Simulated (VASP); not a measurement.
# Al2Pt (P6/mmm) in VASP: further runs

Al2Pt is run at these levels: PBE; tasks: relaxation of cell and atoms, single point.

Everything below comes from runs of VASP 6.6.1. Logs are shortened: lines on timing, memory, paths and dates and some standing lists are left out, and cuts for length are marked.

## Step 1: The cell of the first run

Symmetry: P6/mmm, No. 191, hexagonal system. Conventional cell: a = 4.360 Å, b = 4.360 Å, c = 6.806 Å, α = 90.00°, β = 90.00°, γ = 120.00°. Al (site symmetry 6/mmm) has 6 Al at 2.18 Å and 2 Pt at 2.38 Å within 2.9 Å. Al (site symmetry mmm) has 6 Al at 2.18 Å within 2.9 Å. Pt (site symmetry 6mm) has 1 Pt at 2.05 Å and 1 Al at 2.38 Å within 2.7 Å.

The cell was generated, and may not be a known phase.

## Step 2: Relaxation of cell and atoms, PBE

Input file INCAR:

```
SYSTEM = Al2Pt
  ALGO = Normal
  EDIFF = 1E-7
  EDIFFG = -0.08
  ENCUT = 500
  GGA = PE
  GGA_COMPAT = .FALSE.
  IBRION = 2
  ISIF = 3
  ISMEAR = 0
  LASPH = .TRUE.
  LCHARG = .FALSE.
  LREAL = .FALSE.
  LWAVE = .FALSE.
  NELM = 120
  NELMIN = 4
  NSW = 36
  PREC = Accurate
  SIGMA = 0.2
```

Input file KPOINTS:

```
k-points
0
G
  4 4 3
  0 0 0
```

Input file POSCAR:

```
Al2Pt
1.0
    4.3597037700      0.0000000000      0.0000000000
   -2.1798518800      3.7756142200      0.0000000000
    0.0000000000      0.0000000000      6.8064060900
Al Pt
4 2
Direct
    0.0000000000      0.0000000000      0.0000000000
    0.5000000000      0.0000000000      0.0000000000
    0.0000000000      0.5000000000      0.0000000000
    0.5000000000      0.5000000000      0.0000000000
    0.0000000000      0.0000000000      0.6505004800
    0.0000000000      0.0000000000      0.3494995200
```

Potentials or basis: VASP PAW PBE potentials, release 64 (Al, Pt).

The run is started by

```sh
cat potpaw_PBE.64/Al/POTCAR potpaw_PBE.64/Pt/POTCAR > POTCAR
mpirun -np 1 vasp_std > vasp.out
```

OUTCAR:

```text
SYSTEM = Al2Pt
   EDIFF = 1E-7
   EDIFFG = -0.08
   ENCUT = 500
   GGA = PE
   IBRION = 2
   ISIF = 3
   ISMEAR = 0
   LASPH = .TRUE.
   LREAL = .FALSE.
   NELM = 120
   NELMIN = 4
   NSW = 36
   PREC = Accurate

 ion  position               nearest neighbor table
   1  0.000  0.000  0.000-   3 2.18   3 2.18   2 2.18   2 2.18   4 2.18   4 2.18   6 2.38   5 2.38

   2  0.500  0.000  0.000-   4 2.18   4 2.18   1 2.18   1 2.18   3 2.18   3 2.18   6 3.23   5 3.23
                             6 3.23   5 3.23
   3  0.000  0.500  0.000-   1 2.18   1 2.18   4 2.18   4 2.18   2 2.18   2 2.18   5 3.23   6 3.23
                             6 3.23   5 3.23
   4  0.500  0.500  0.000-   2 2.18   2 2.18   3 2.18   3 2.18   1 2.18   1 2.18   6 3.23   5 3.23
                             5 3.23   6 3.23
   5  0.000  0.000  0.651-   6 2.05   1 2.38   3 3.23   3 3.23   2 3.23   2 3.23   4 3.23   4 3.23

   6  0.000  0.000  0.349-   5 2.05   1 2.38   3 3.23   3 3.23   2 3.23   2 3.23   4 3.23   4 3.23

  LATTYP: Found a hexagonal cell.
 ALAT       =     4.3597037700
 C/A-ratio  =     1.5612083869

  Lattice vectors:

 A1 = (   4.3597037700,   0.0000000000,   0.0000000000)
 A2 = (  -2.1798518800,   3.7756142200,   0.0000000000)
 A3 = (   0.0000000000,   0.0000000000,   6.8064060900)

Analysis of symmetry for initial positions (statically):
=====================================================================
 Subroutine PRICEL returns:
 Original cell was already a primitive cell.

 Routine SETGRP: Setting up the symmetry group for a
 hexagonal supercell.

 Subroutine GETGRP returns: Found 24 space group operations
 (whereof 24 operations were pure point group operations)
 out of a pool of 24 trial point group operations.

The static configuration has the point symmetry D_6h.

Analysis of symmetry for dynamics (positions and initial velocities):
=====================================================================
 Subroutine PRICEL returns:
 Original cell was already a primitive cell.

 Routine SETGRP: Setting up the symmetry group for a
 hexagonal supercell.

 Subroutine GETGRP returns: Found 24 space group operations
 (whereof 24 operations were pure point group operations)
 out of a pool of 24 trial point group operations.

The dynamic configuration has the point symmetry D_6h.

 Subroutine INISYM returns: Found 24 space group operations
 (whereof 24 operations are pure point group operations),
 and found     1 'primitive' translations

----------------------------------------------------------------------------------------

                                     Primitive cell

  volume of cell :     112.0373

  direct lattice vectors                    reciprocal lattice vectors
     4.359703770  0.000000000  0.000000000     0.229373382  0.132428784  0.000000000
    -2.179851880  3.775614220  0.000000000     0.000000000  0.264857568  0.000000000
     0.000000000  0.000000000  6.806406090     0.000000000  0.000000000  0.146920414

  length of vectors
     4.359703770  4.359703769  6.806406090     0.264857568  0.264857568  0.146920414

  position of ions in fractional coordinates (direct lattice)
     0.000000000  0.000000000  0.000000000
     0.500000000  0.000000000  0.000000000
     0.000000000  0.500000000  0.000000000
     0.500000000  0.500000000  0.000000000
     0.000000000  0.000000000  0.650500480
     0.000000000  0.000000000  0.349499520

  ion indices of the primitive-cell ions
   primitive index   ion index
                 1           1
                 2           2
                 3           3
                 4           4
                 5           5
                 6           6

----------------------------------------------------------------------------------------

 KPOINTS: k-points

Automatic generation of k-mesh.
 Grid dimensions read from file:
 generate k-points for:    4    4    3

 Generating k-lattice:

  Cartesian coordinates                     Fractional coordinates (reciprocal lattice)
     0.057343346  0.033107196  0.000000000     0.250000000  0.000000000  0.000000000
     0.000000000  0.066214392  0.000000000     0.000000000  0.250000000  0.000000000
     0.000000000  0.000000000  0.048973471     0.000000000  0.000000000  0.333333333

  Length of vectors
     0.066214392  0.066214392  0.048973471

  Shift w.r.t. Gamma in fractional coordinates (k-lattice)
     0.000000000  0.000000000  0.000000000

 Subroutine IBZKPT returns following result:
 ===========================================

 Found      8 irreducible k-points:

 Following reciprocal coordinates:
            Coordinates               Weight
  0.000000  0.000000  0.000000      1.000000
  0.250000  0.000000  0.000000      6.000000
  0.500000  0.000000  0.000000      3.000000
  0.250000  0.250000  0.000000      6.000000
  0.000000  0.000000  0.333333      2.000000
  0.250000  0.000000  0.333333     12.000000
  0.500000  0.000000  0.333333      6.000000
  0.250000  0.250000  0.333333     12.000000
   k-points           NKPTS =      8   k-points in BZ     NKDIM =      8   number of bands    NBANDS=     20
   number of dos      NEDOS =    301   number of ions     NIONS =      6
   total plane-waves  NPLWV =  51200
   dimension x,y,z NGX =    32 NGY =   32 NGZ =   50
   dimension x,y,z NGXF=    64 NGYF=   64 NGZF=  100
   ions per type =               4   2
   NGX,Y,Z   is equivalent  to a cutoff of  12.20, 12.20, 12.21 a.u.
   NGXF,Y,Z  is equivalent  to a cutoff of  24.40, 24.40, 24.42 a.u.
 SYSTEM =  Al2Pt
   PREC   = accura    normal or accurate (medium, high low for compatibility)
   ISTART =      0    job   : 0-new  1-cont  2-samecut
   ICHARG =      2    charge: 1-file 2-atom 10-const
   ISPIN  =      1    spin polarized calculation?
   LNONCOLLINEAR =      F non collinear calculations
   LSORBIT =      F    spin-orbit coupling
   LASPH  =      T    aspherical Exc in radial PAW
   ENCUT  =  500.0 eV  36.75 Ry    6.06 a.u.   7.95  7.95 12.41*2*pi/ulx,y,z
   NELM   =    120;   NELMIN=  4; NELMDL= -5     # of ELM steps
   EDIFF  = 0.1E-06   stopping-criterion for ELM
   LREAL  =      F    real-space projection
   EDIFFG = -.8E-01   stopping-criterion for IOM
   NSW    =     36    number of steps for IOM
   IBRION =      2    ionic relax: 0-MD 1-quasi-New 2-CG
   NFREE  =      1    steps in history (QN), initial steepest desc. (CG)
   ISIF   =      3    stress and relaxation
   ISYM   =      2    0-nonsym 1-usesym 2-fastsym
   POTIM  = 0.5000    time-step for ionic-motion
   TEBEG  =    0.0;   TEEND  =   0.0 temperature during run
   PSTRESS=    0.0 pullay stress
   NELECT =      32.0000    total number of electrons
   NUPDOWN=      -1.0000    fix difference up-down
   EMIN   =  10.00;   EMAX   =-10.00  energy-range for DOS
   EFERMI =   0.00;   METHOD = LEGACY
   ISMEAR =     0;   SIGMA  =   0.20  broadening in eV -4-tet -1-fermi 0-gaus
   EFERMI_NEDOS =   21; number of points for ismear=-14 and -15
   IALGO  =     38    algorithm
   IMIX   =      4    mixing-type and parameters
     AMIX     =   0.40;   BMIX     =  1.00
     AMIX_MAG =   1.60;   BMIX_MAG =  1.00
  volume/ion in A,a.u.               =      18.67       126.01
  Fermi-wavevector in a.u.,A,eV,Ry     =   1.078129  2.037368 15.814893  1.162362
  Thomas-Fermi vector in A             =   2.214059
   LORBIT       =      0    0 simple, 1 ext, 2 COOP (PROOUT), +10 PAW based schemes
   GGA     = PE    functional components
   LHFCALC =     F    Hartree Fock is set to
   AEXX    =    0.0000 exact exchange contribution
   IVDW    =     0    specifies the selected vdW correction
   LEPSILON=     F    determine dielectric tensor
   LRPA    =     F    only Hartree local field effects (RPA)
 conjugate gradient relaxation of ions
 non-spin polarized calculation
 Gauss-broadening in eV      SIGMA  =   0.20
  energy-cutoff  :      500.00
  volume of cell :      112.04
 maximum number of plane-waves:      2866
 NGX is ok and might be reduce to    32

--------------------------------------- Ionic step        1  -------------------------------------------

 number of electron      32.0000000 magnetization

 Free energy of the ion-electron system (eV)
  ---------------------------------------------------
  ext. energy  EPLUGINS =         0.00000000
  ---------------------------------------------------
  free energy    TOTEN  =       -12.28346445 eV

  energy without entropy =      -12.17623407  energy(sigma->0) =      -12.22984926

 E-fermi :   6.0452     XC(G=0):  -9.8681

 val. band max:        5.9339332809   @ k =   0.2500   0.2500   0.3333
 cond. band min:       6.0627540785   @ k =   0.0000   0.0000   0.3333
 fundamental gap:      0.1288207976
 Fermi energy:         6.0452474119

 k-point     1 :       0.0000    0.0000    0.0000
  band No.  band energies     occupation
      1      -6.1267      2.00000
      2      -0.3820      2.00000
      3       0.6010      2.00000
      4       0.6010      2.00000
      5       0.7659      2.00000
      6       2.4753      2.00000
[... 12 lines left out ...]
     19       5.7849      1.93438
[... 273 lines left out ...]
  FREE ENERGIE OF THE ION-ELECTRON SYSTEM (eV)
  ---------------------------------------------------
  free  energy   TOTEN  =       -21.9564750462 eV

  energy  without entropy=      -21.8665856318  energy(sigma->0) =      -21.91153034

[... ionic steps 4 to 9 ...]

--------------------------------------- Ionic step       10  -------------------------------------------

 number of electron      31.9999996 magnetization

------------------------ aborting loop because EDIFF is reached ----------------------------------------

  FORCE on cell =-STRESS in cart. coord.  units (eV):
  Direction    XX          YY          ZZ          XY          YZ          ZX
  --------------------------------------------------------------------------------------
  -------------------------------------------------------------------------------------
  Total       -0.8352336     -0.8352336      0.9390548     -0.0000000     -0.0000000      0.0000000
  in kB       -7.6536322     -7.6536322      8.6049936     -0.0000000     -0.0000000      0.0000000
  external PRESSURE =      -2.2340903 kB  Pullay stress =       0.0000000 kB
[... 65 lines left out ...]
  energy  without entropy=      -22.3638653526  energy(sigma->0) =      -22.41033180

--------------------------------------- Ionic step       12  -------------------------------------------

 number of electron      31.9999988 magnetization

 Free energy of the ion-electron system (eV)
  ---------------------------------------------------
  ext. energy  EPLUGINS =         0.00000000
  ---------------------------------------------------
  free energy    TOTEN  =       -22.46830533 eV

  energy without entropy =      -22.37496967  energy(sigma->0) =      -22.42163750

 E-fermi :   2.6106     XC(G=0):  -8.0118

 val. band max:        2.5217191026   @ k =   0.2500   0.2500   0.3333
 cond. band min:       2.6677332275   @ k =   0.2500   0.0000   0.3333
 fundamental gap:      0.1460141249
 Fermi energy:         2.6105984090

 k-point     1 :       0.0000    0.0000    0.0000
  band No.  band energies     occupation
      1      -6.7279      2.00000
      2      -2.3215      2.00000
      3      -1.4285      2.00000
      4      -1.4285      2.00000
      5      -0.7939      2.00000
      6      -0.2481      2.00000
[... 12 lines left out ...]
     19       1.9864      1.99999
[... 193 lines left out ...]
  FREE ENERGIE OF THE ION-ELECTRON SYSTEM (eV)
  ---------------------------------------------------
  free  energy   TOTEN  =       -22.4683053263 eV

  energy  without entropy=      -22.3749696681  energy(sigma->0) =      -22.42163750

 reached required accuracy - stopping structural energy minimisation
```

Run time: 2.9 min. Hardware: 1 thread of Intel Xeon 8259CL, shared host; peak memory 0.23 GiB.

What came out:

```
Free energy                           : -22.4683 eV
Relaxed volume                        : 28.90 Å³/atom
Relaxed cell                          : a = 5.338 Å, b = 5.338 Å, c = 7.027 Å, α = 90.00°, β = 90.00°, γ = 120.00°
Space group after relaxing (to 0.1 Å) : P6/mmm (No. 191)
Energy gained by relaxing             : 1697.5 meV/atom
Ionic steps                           : 12
Pressure after relaxing               : -0.1 GPa
Largest force after relaxing          : 0.057 eV/Å
Band gap on the k mesh                : zero (bands 16 and 17 overlap by 0.69 eV)
```

Forces in eV/Å, atoms in the order of the input:
```
Al   0.000  0.000  0.000
Al   0.000  0.000  0.000
Al   0.000  0.000  0.000
Al   0.000  0.000  0.000
Pt   0.000  0.000  0.057
Pt   0.000  0.000 -0.057
```

Stress tensor (GPa, compression positive):
```
-0.01  0.00  0.00
 0.00 -0.01  0.00
 0.00  0.00 -0.23
```

Step by step:
```
step  energy change (eV)  largest force (eV/Å)  pressure (GPa)  volume (Å³)
   1              0.0000               13.5635           55.50       112.04
   2             -7.4872                4.6243            0.63       250.86
   3             -9.6730                1.6077            2.69       170.40
   4             -9.6511                1.8745            1.33       179.42
   5             -9.6763                1.7513            1.89       175.22
   6             -9.8819                0.5458           -1.52       184.49
   7             -9.8855                0.3895           -1.95       186.00
   8            -10.0868                0.5200           -1.81       183.30
   9            -10.1302                0.2570           -1.35       181.52
  10            -10.1732                0.2524           -0.22       174.84
  11            -10.1733                0.2828           -0.16       174.51
  12            -10.1848                0.0570           -0.08       173.39
```

Final structure:
```xyz
6
Lattice="5.3376 0.0000 0.0000 -2.6688 4.6225 0.0000 0.0000 0.0000 7.0274" Properties=species:S:1:pos:R:3 pbc="T T T"
Al    0.0000    0.0000    7.0274
Al    2.6688    0.0000    7.0274
Al   -1.3344    2.3113    7.0274
Al    1.3344    2.3113    7.0274
Pt    0.0000    0.0000    4.7889
Pt    2.6688    4.6225    2.2385
```

Caveat: the k points lie up to 0.34 Å⁻¹ apart in the final cell, too coarse for converged energies and pressures of a metal; the volume moved by over 15 % at a fixed basis, so the end points are rough; spin-orbit coupling is left out, which moves the levels of the heavy elements; the relaxation stopped at a loose force limit of 0.08 eV/Å, so its end isn't a converged minimum.

## Step 3: Single point, PBE

This run uses another cell than the first one, of 28.97 Å³/atom.

Input file INCAR:

```
SYSTEM = Al2Pt
ALGO     = Normal         ! electronic algorithm
EDIFF    = 1E-6           ! SCF threshold, eV
ENCUT    = 500            ! plane-wave cutoff, eV
GGA      = PE             ! functional
GGA_COMPAT= .False.      
ISIF     = 2              ! what is computed and relaxed
ISMEAR   = 0              ! smearing method
LASPH    = .True.         ! aspherical terms in the spheres
LCHARG   = .True.         ! write CHGCAR
LELF     = .True.         ! ELF
LREAL    = .False.        ! projectors in reciprocal space
LVHAR    = .True.       
LWAVE    = .False.        ! write WAVECAR
NBANDS   = 25             ! bands
NELM     = 120            ! most SCF steps
PREC     = Accurate       ! precision mode
SIGMA    = 0.2            ! smearing width, eV
```

Input file KPOINTS:

```
k-points
0
Gamma
  4 4 3
  0 0 0
```

Input file POSCAR:

```
Al2Pt
1.0
    5.3479492425     -0.0000000036      0.0000000000
   -2.6739746181      4.6314599040      0.0000000000
    0.0000000000      0.0000000000      7.0173843003
Al Pt
4 2
Direct
    0.0000000000      0.0000000000      0.5000000000
    0.4999956174      0.0000000000      0.5000000000
    0.0000000000      0.4999956174      0.5000000000
    0.5000043826      0.5000043826      0.5000000000
    0.0000000000      0.0000000000      0.8182650383
    0.0000000000      0.0000000000      0.1817349617
```

Potentials or basis: VASP PAW PBE potentials, release 64 (Al, Pt).

The run is started by

```sh
cat potpaw_PBE.64/Al/POTCAR potpaw_PBE.64/Pt/POTCAR > POTCAR
mpirun -np 1 vasp_std > vasp.out
```

Wall time 20 s (1 thread of AMD EPYC 9R45 (Zen 5), shared host); peak memory 0.25 GiB.

Results (log left out):

- Free energy: -22.4911 eV
- Pressure: 0.0 GPa
- Largest force: 0.005 eV/Å
- Band gap on the k mesh: zero (bands 16 and 17 overlap by 0.70 eV)

Forces on the atoms (eV/Å):
```
Al   0.000  0.000  0.000
Al   0.000  0.000  0.000
Al   0.000  0.000  0.000
Al   0.000  0.000  0.000
Pt   0.000  0.000  0.005
Pt   0.000  0.000 -0.005
```

Stress tensor (GPa, compression positive):
```
-0.08  0.00  0.00
 0.00 -0.08  0.00
 0.00  0.00  0.10
```

Levels at points of the mesh, in eV from the Fermi level:
| k point | band 14 | band 15 | band 16 | band 17 | band 18 | band 19 |
| --- | --- | --- | --- | --- | --- | --- |
| (0.00, 0.00, 0.00) | -1.45 | -1.23 | -1.23 | -0.64 | -0.64 | -0.63 |
| (0.50, 0.00, 0.00) | -1.09 | -1.05 | -0.87 | 0.50 | 1.81 | 2.10 |

Caveat: spin-orbit coupling is left out, which moves the levels of the heavy elements.

[end of part 1 of 2]

The gap in the log of VASP goes by the Fermi energy; the results here count the filled bands.